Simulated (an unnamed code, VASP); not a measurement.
Cs: VASP beside the unnamed code

```
Cs
1.0
     5.32979    0.00000    0.00000
    -1.77660    5.02497    0.00000
     0.00000    0.00000   24.40700
Cs
5
Direct
  0.00000 0.00000 0.14340
  0.50000 0.50000 0.32170
  0.00000 0.00000 0.50000
  0.50000 0.50000 0.67830
  0.00000 0.00000 0.85660
```

Alike in both runs: task single point; functional PBE; k mesh 7 × 7 × 1; occupations fermi-dirac, width 0.08 eV; no spin polarisation.

```csv
,VASP,unnamed code
version,VASP 6.6.1,unnamed code
potentials or method,"VASP PAW PBE potentials, release 64 (Cs_sv), cutoff 520 eV","all-electron LAPW, scalar-relativistic"
```

```tsv
	VASP	unnamed code	unnamed code less VASP
rms of the force components (eV/Å)	0.014	0.014	0.0000
```

Atom by atom the forces differ by 0.000 eV/Å (rms over components). The unnamed code ran all-electron here, and VASP with PAW potentials. The unnamed code's warnings: vacuum density over bound.

Neither program's run includes spin-orbit coupling.

Cost of the runs:

|  | VASP | unnamed code |
| --- | --- | --- |
| wall time | not given | 20 s |
| run on | 1 core | 2 threads |
| processor | Intel Xeon 6975P-C (Granite Rapids) | Arm Neoverse V1 |
| launch command | `mpirun -np 1 vasp_std > vasp.out` | `dft run input.yaml --threads 2 --pin off --max-ram 4096MiB --backend cpu --events-out ev --progress --plain --runs-dir out` |

Each time is that of a single run on a host shared with other jobs, which can slow it. A time includes anything else that the run computed. The unnamed code was a development build.
